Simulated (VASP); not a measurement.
A run of VASP 6.6.1 is set up as follows.

File INCAR:

```
PREC = Accurate ; ENCUT = 520
EDIFF = 1E-6 ; ISMEAR = -1
SIGMA = 0.1 ; LREAL = False
LASPH = True ; NELM = 80
ALGO = Normal ; ISIF = 2
LWAVE = False ; LCHARG = False
GGA = PS ; NBANDS = 26
```

File KPOINTS:

```
Automatic mesh
0
Gamma
  12 12 17
```

Contents of POSCAR:

```
Mn
1.0
    3.8570464222      0.0000000000      0.0000000000
   -1.9285232111      3.3403001852      0.0000000000
    0.0000000000      0.0000000000      2.4209953988
Mn
3
Direct
    0.0000000000      1.0000000000      0.0000000000
    0.3333333333      0.6666666667      0.5000000000
    0.6666666667      0.3333333333      0.5000000000
```

Potentials or basis: VASP PAW PBE potentials, release 64 (Mn_pv).

The run is started by

```bash
$ cat potpaw_PBE.64/Mn_pv/POTCAR > POTCAR
$ mpirun -np 1 vasp_std > vasp.out
```

(1) Estimate the band gap on the k mesh.

(2) Predict the pressure.

Results:

(1) zero (an odd number of electrons rules out a gap without spin polarisation).

(2) 0.1 GPa.

Caveat: the PAW data sets were made with another functional, which shifts forces and pressure a little; the run has no spin polarisation.

Run time: the PBEsol single point behind this (3 atoms in its input) took 3.3 min of wall time on one MPI rank of Intel Xeon 8259CL. The host was shared, so the time is rough.
